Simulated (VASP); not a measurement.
Ta4O, 5 atoms in the cell. The structure is tetragonal, space group P4/mmm (No. 123). Conventional cell: a = 3.255 Å, b = 3.255 Å, c = 7.395 Å, α = 90.00°, β = 90.00°, γ = 90.00°. Ta (site symmetry 4/mmm) has 4 O at 2.30 Å and 12 Ta at 3.11 to 3.25 Å within 3.3 Å. Ta (site symmetry 4mm) has 1 O at 2.09 Å and 4 Ta at 2.81 Å within 2.9 Å. Within 3.7 Å of Ta (site symmetry 4/mmm) lie 14 Ta at 2.81 to 3.70 Å. O (site symmetry 4/mmm) has 6 Ta at 2.09 to 2.30 Å within 2.8 Å. 

| Property | Result |
| --- | --- |
| Program | VASP 6.6.1 |
| Task | single point |
| Functional | PBE |
| Potentials or basis | VASP PAW PBE potentials, release 64 (Ta_pv, O) |
| Cutoff | 520 eV |
| k mesh | 12 × 12 × 6 |
| Occupations | gaussian, width 0.1 eV |
| Spin | no spin polarisation |
| Dipole correction | no |
| Further INCAR settings | ALGO = Normal; EDIFF = 1e-06; NBANDS = 33 |

Potentials or basis: VASP PAW PBE potentials, release 64 (Ta_pv, O).

Run with:

```console
$ cat potpaw_PBE.64/Ta_pv/POTCAR potpaw_PBE.64/O/POTCAR > POTCAR
$ mpirun -np 1 vasp_std > vasp.out
```

Hardware: 1 thread of Intel(R) Xeon(R) Platinum 8259CL CPU @ 2.50GHz (Skylake/Cascade Lake), on a shared host.

**Question.** Estimate the wall time of this run.

**Answer.** Run time: 2.9 min on 1 thread of Intel(R) Xeon(R) Platinum 8259CL CPU @ 2.50GHz (Skylake/Cascade Lake), with other jobs on the host, peak memory 0.34 GiB. Counts: scf iterations 15, k points 112.
